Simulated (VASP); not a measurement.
# TiS2 in VASP: single point with LDA

Aim: the single point of TiS2 with LDA.

Everything below comes from runs of VASP 6.6.1. Logs are shortened: lines on timing, memory, paths and dates and some standing lists are left out, and cuts for length are marked.

## Step 1: The cell of the first run

The cell holds a slab with vacuum, 3 atoms: a = 3.395 Å, b = 3.395 Å, c = 24.500 Å, α = 90.00°, β = 90.00°, γ = 120.00°.

## Step 2: Single point, LDA

Input file INCAR:

```
ALGO     = Normal         # electronic algorithm
DIPOL    = 0.5 0.5 0.636
EDIFF    = 1E-6           # SCF threshold, eV
ENCUT    = 400            # plane-wave cutoff, eV
GGA_COMPAT= F            
IDIPOL   = 3            
ISIF     = 2              # what is computed and relaxed
ISMEAR   = 0              # smearing method
LASPH    = T              # aspherical terms in the spheres
LCHARG   = F              # write CHGCAR
LDIPOL   = T            
LREAL    = F              # projectors in reciprocal space
LWAVE    = F              # write WAVECAR
NBANDS   = 19             # bands
NELM     = 120            # most SCF steps
NELMDL   = -8           
PREC     = Accurate       # precision mode
SIGMA    = 0.04           # smearing width, eV
```

Input file KPOINTS:

```
k-points
0
Gamma
  12 12 1
```

Input file POSCAR:

```
TiS2
1.0
    3.3953911768      0.0000000000      0.0000000000
   -1.6976955884      2.9404950149      0.0000000000
    0.0000000000      0.0000000000     24.5000000000
S Ti
2 1
Direct
    0.3333333333      0.6666666667      0.5795623657
    0.0000000000      0.0000000000      0.6928717450
    0.6666666667      0.3333333333      0.6366933671
```

Potentials or basis: VASP PAW LDA potentials, release 64 (S, Ti_sv).

Started as:

```bash
$ cat potpaw_LDA.64/S/POTCAR potpaw_LDA.64/Ti_sv/POTCAR > POTCAR
$ mpirun -np 1 vasp_std > vasp.out
```

OUTCAR:

```text
EDIFF = 1E-6
   ENCUT = 400
   ISIF = 2
   ISMEAR = 0
   LASPH = T
   LREAL = F
   NELM = 120
   NELMDL = -8
   PREC = Accurate

 ion  position               nearest neighbor table
   1  0.333  0.667  0.580-   3 2.41   3 2.41   3 2.41
   2  0.000  0.000  0.693-   3 2.40   3 2.40   3 2.40
   3  0.667  0.333  0.637-   2 2.40   2 2.40   2 2.40   1 2.41   1 2.41   1 2.41

  LATTYP: Found a hexagonal cell.
 ALAT       =     3.3953911768
 C/A-ratio  =     7.2156634462

  Lattice vectors:

 A1 = (   3.3953911768,   0.0000000000,   0.0000000000)
 A2 = (  -1.6976955884,   2.9404950149,   0.0000000000)
 A3 = (   0.0000000000,   0.0000000000,  24.5000000000)

Analysis of symmetry for initial positions (statically):
=====================================================================
 Subroutine PRICEL returns:
 Original cell was already a primitive cell.

 Routine SETGRP: Setting up the symmetry group for a
 hexagonal supercell.

 Subroutine GETGRP returns: Found  6 space group operations
 (whereof  6 operations were pure point group operations)
 out of a pool of 24 trial point group operations.

The static configuration has the point symmetry C_3v.

Analysis of symmetry for dynamics (positions and initial velocities):
=====================================================================
 Subroutine PRICEL returns:
 Original cell was already a primitive cell.

 Routine SETGRP: Setting up the symmetry group for a
 hexagonal supercell.

 Subroutine GETGRP returns: Found  6 space group operations
 (whereof  6 operations were pure point group operations)
 out of a pool of 24 trial point group operations.

The dynamic configuration has the point symmetry C_3v.

 Subroutine INISYM returns: Found  6 space group operations
 (whereof  6 operations are pure point group operations),
 and found     1 'primitive' translations

----------------------------------------------------------------------------------------

                                     Primitive cell

  volume of cell :     244.6112

  direct lattice vectors                    reciprocal lattice vectors
     3.395391177  0.000000000  0.000000000     0.294516875  0.170039397  0.000000000
    -1.697695588  2.940495015  0.000000000     0.000000000  0.340078795  0.000000000
     0.000000000  0.000000000 24.500000000     0.000000000  0.000000000  0.040816327

  length of vectors
     3.395391177  3.395391177 24.500000000     0.340078795  0.340078795  0.040816327

  position of ions in fractional coordinates (direct lattice)
     0.333333333  0.666666667  0.579562366
     0.000000000  0.000000000  0.692871745
     0.666666667  0.333333333  0.636693367

  ion indices of the primitive-cell ions
   primitive index   ion index
                 1           1
                 2           2
                 3           3

----------------------------------------------------------------------------------------

 KPOINTS: k-points

Automatic generation of k-mesh.
 Grid dimensions read from file:
 generate k-points for:   12   12    1

 Generating k-lattice:

  Cartesian coordinates                     Fractional coordinates (reciprocal lattice)
     0.024543073  0.014169950  0.000000000     0.083333333  0.000000000  0.000000000
     0.000000000  0.028339900  0.000000000     0.000000000  0.083333333  0.000000000
     0.000000000  0.000000000  0.040816327     0.000000000  0.000000000  1.000000000

  Length of vectors
     0.028339900  0.028339900  0.040816327

  Shift w.r.t. Gamma in fractional coordinates (k-lattice)
     0.000000000  0.000000000  0.000000000

 Subroutine IBZKPT returns following result:
 ===========================================

 Found     19 irreducible k-points:

 Following reciprocal coordinates:
            Coordinates               Weight
  0.000000  0.000000  0.000000      1.000000
  0.083333 -0.000000  0.000000      6.000000
  0.166667  0.000000  0.000000      6.000000
  0.250000  0.000000  0.000000      6.000000
  0.333333 -0.000000  0.000000      6.000000
  0.416667 -0.000000  0.000000      6.000000
[... 11 lines left out ...]
  0.333333  0.250000  0.000000     12.000000
  0.333333  0.333333  0.000000      2.000000
   k-points           NKPTS =     19   k-points in BZ     NKDIM =     19   number of bands    NBANDS=     19
   number of dos      NEDOS =    301   number of ions     NIONS =      3
   total plane-waves  NPLWV =  92160
   dimension x,y,z NGX =    24 NGY =   24 NGZ =  160
   dimension x,y,z NGXF=    48 NGYF=   48 NGZF=  320
   ions per type =               2   1
   NGX,Y,Z   is equivalent  to a cutoff of  11.75, 11.75, 10.86 a.u.
   NGXF,Y,Z  is equivalent  to a cutoff of  23.50, 23.50, 21.71 a.u.
 SYSTEM =  unknown system
   PREC   = accura    normal or accurate (medium, high low for compatibility)
   ISTART =      0    job   : 0-new  1-cont  2-samecut
   ICHARG =      2    charge: 1-file 2-atom 10-const
   ISPIN  =      1    spin polarized calculation?
   LNONCOLLINEAR =      F non collinear calculations
   LSORBIT =      F    spin-orbit coupling
   LASPH  =      T    aspherical Exc in radial PAW
   ENCUT  =  400.0 eV  29.40 Ry    5.42 a.u.   5.54  5.54 39.95*2*pi/ulx,y,z
   NELM   =    120;   NELMIN=  2; NELMDL= -8     # of ELM steps
   EDIFF  = 0.1E-05   stopping-criterion for ELM
   LREAL  =      F    real-space projection
[... 7 lines left out ...]
   TEBEG  =    0.0;   TEEND  =   0.0 temperature during run
   PSTRESS=    0.0 pullay stress
   NELECT =      24.0000    total number of electrons
   NUPDOWN=      -1.0000    fix difference up-down
   EMIN   =  10.00;   EMAX   =-10.00  energy-range for DOS
   EFERMI =   0.00;   METHOD = LEGACY
   ISMEAR =     0;   SIGMA  =   0.04  broadening in eV -4-tet -1-fermi 0-gaus
   EFERMI_NEDOS =   21; number of points for ismear=-14 and -15
   IALGO  =     38    algorithm
   IMIX   =      4    mixing-type and parameters
     AMIX     =   0.40;   BMIX     =  1.00
     AMIX_MAG =   1.60;   BMIX_MAG =  1.00
  volume/ion in A,a.u.               =      81.54       550.24
  Fermi-wavevector in a.u.,A,eV,Ry     =   0.755069  1.426873  7.757072  0.570129
  Thomas-Fermi vector in A             =   1.852879
   LORBIT       =      0    0 simple, 1 ext, 2 COOP (PROOUT), +10 PAW based schemes
   GGA     = CA    functional components
   LHFCALC =     F    Hartree Fock is set to
   AEXX    =    0.0000 exact exchange contribution
   IVDW    =     0    specifies the selected vdW correction
   LEPSILON=     F    determine dielectric tensor
   LRPA    =     F    only Hartree local field effects (RPA)
 non-spin polarized calculation
 Gauss-broadening in eV      SIGMA  =   0.04
  energy-cutoff  :      400.00
  volume of cell :      244.61
 maximum number of plane-waves:      4531
 NGX is ok and might be reduce to    24
   NGX = 11   NGY = 11   NGZ = 79

 dipolmoment           0.000000      0.000000      0.000255 electrons x Angstroem

 number of electron      24.0000002 magnetization

 dipolmoment           0.000000      0.000000     -0.003570 electrons x Angstroem

 Free energy of the ion-electron system (eV)
  ---------------------------------------------------
  ext. energy  EPLUGINS =         0.00000000
  ---------------------------------------------------
  free energy    TOTEN  =       -21.80560664 eV

  energy without entropy =      -21.80469788  energy(sigma->0) =      -21.80515226

 E-fermi :  -3.2916     XC(G=0):  -2.8473

 val. band max:       -3.7286273467   @ k =   0.0833  -0.0000   0.0000
 cond. band min:      -3.2823947334   @ k =   0.5000   0.0000   0.0000
 fundamental gap:      0.4462326133
 Fermi energy:        -3.2916190298

 k-point     1 :       0.0000    0.0000    0.0000
  band No.  band energies     occupation
      1     -60.2393      2.00000
      2     -36.8825      2.00000
      3     -36.8201      2.00000
      4     -36.8201      2.00000
      5     -16.9128      2.00000
      6     -15.5791      2.00000
[... 11 lines left out ...]
     18       2.0075      0.00000
     19       2.2712      0.00000

 k-point     2 :       0.0833   -0.0000    0.0000
  band No.  band energies     occupation
      1     -60.2383      2.00000
      2     -36.8805      2.00000
      3     -36.8299      2.00000
      4     -36.8223      2.00000
      5     -16.8288      2.00000
      6     -15.5547      2.00000
[... 11 lines left out ...]
     18       2.1685      0.00000
     19       2.4002      0.00000

 k-point     3 :       0.1667    0.0000    0.0000
  band No.  band energies     occupation
      1     -60.2357      2.00000
      2     -36.8753      2.00000
      3     -36.8567      2.00000
      4     -36.8283      2.00000
      5     -16.5887      2.00000
      6     -15.4871      2.00000
[... 11 lines left out ...]
     18       2.5651      0.00000
     19       2.7581      0.00000

 k-point     4 :       0.2500    0.0000    0.0000
  band No.  band energies     occupation
      1     -60.2321      2.00000
      2     -36.8935      2.00000
      3     -36.8678      2.00000
      4     -36.8366      2.00000
      5     -16.2307      2.00000
      6     -15.3916      2.00000
[... 297 lines left out ...]
     18       4.0603      0.00000
     19       4.3600      0.00000

 k-point    18 :       0.3333    0.2500    0.0000
  band No.  band energies     occupation
      1     -60.2237      2.00000
      2     -36.9387      2.00000
      3     -36.8965      2.00000
      4     -36.8508      2.00000
      5     -15.2125      2.00000
      6     -15.1224      2.00000
[... 11 lines left out ...]
     18       4.2619      0.00000
     19       4.5220      0.00000

 k-point    19 :       0.3333    0.3333    0.0000
  band No.  band energies     occupation
      1     -60.2232      2.00000
      2     -36.9210      2.00000
      3     -36.9201      2.00000
      4     -36.8499      2.00000
      5     -15.1619      2.00000
      6     -15.0905      2.00000
[... 11 lines left out ...]
     18       4.3546      0.00000
     19       4.9961      0.00000

------------------------ aborting loop because EDIFF is reached ----------------------------------------

 vacuum level on the upper side and lower side of the slab       (xc-potential included)        -0.039         0.024

  FORCE on cell =-STRESS in cart. coord.  units (eV):
  Direction    XX          YY          ZZ          XY          YZ          ZX
  --------------------------------------------------------------------------------------
  -------------------------------------------------------------------------------------
  Total       -1.4438351     -1.4438351     -0.1997533     -0.0000000      0.0000000      0.0000000
  in kB       -9.4569662     -9.4569662     -1.3083632     -0.0000000      0.0000000      0.0000000
  external PRESSURE =      -6.7407652 kB  Pullay stress =       0.0000000 kB

 VOLUME and BASIS-vectors are now :
 -----------------------------------------------------------------------------
  energy-cutoff  :      400.00
  volume of cell :      244.61
      direct lattice vectors                 reciprocal lattice vectors
     3.395391177  0.000000000  0.000000000     0.294516875  0.170039397  0.000000000
    -1.697695588  2.940495015  0.000000000     0.000000000  0.340078795  0.000000000
     0.000000000  0.000000000 24.500000000     0.000000000  0.000000000  0.040816327

 POSITION                                       TOTAL-FORCE (eV/Angst)
 -----------------------------------------------------------------------------------
     -0.00000      1.96033     14.19928        -0.000000      0.000000      0.118647
      0.00000      0.00000     16.97536         0.000000      0.000000      0.042285
      1.69770      0.98017     15.59899         0.000000     -0.000000     -0.160932
 -----------------------------------------------------------------------------------
    total drift:                               -0.000000      0.000000     -0.000852

  FREE ENERGIE OF THE ION-ELECTRON SYSTEM (eV)
  ---------------------------------------------------
  free  energy   TOTEN  =       -21.8056066379 eV

  energy  without entropy=      -21.8046978760  energy(sigma->0) =      -21.80515226

 vacuum level on the upper side and lower side of the slab         2.591         2.656
```

Wall time 3.6 min (1 thread of Intel Xeon 8259CL, shared host); peak memory 0.25 GiB.

Results:

* Free energy: -21.8056 eV
* Largest force: 0.161 eV/Å
* Band gap on the k mesh: zero (filled and empty bands overlap)

Forces on the atoms (eV/Å):
```
S    0.000  0.000  0.119
S    0.000  0.000  0.042
Ti   0.000  0.000 -0.161
```

Levels at points of the mesh, in eV from the Fermi level:
| k point | band 8 | band 9 | band 10 | band 11 | band 12 | band 13 | band 14 | band 15 | band 16 | band 17 |
| --- | --- | --- | --- | --- | --- | --- | --- | --- | --- | --- |
| (0.00, 0.00, 0.00) | -2.94 | -2.94 | -1.42 | 0.01 | 0.01 | 0.34 | 0.34 | 1.07 | 3.77 | 3.77 |
| (0.50, 0.00, 0.00) | -4.15 | -2.92 | -2.84 | -1.94 | -1.46 | 0.01 | 1.42 | 1.80 | 3.74 | 4.14 |

The gap in the log of VASP goes by the Fermi energy; the results here count the filled bands.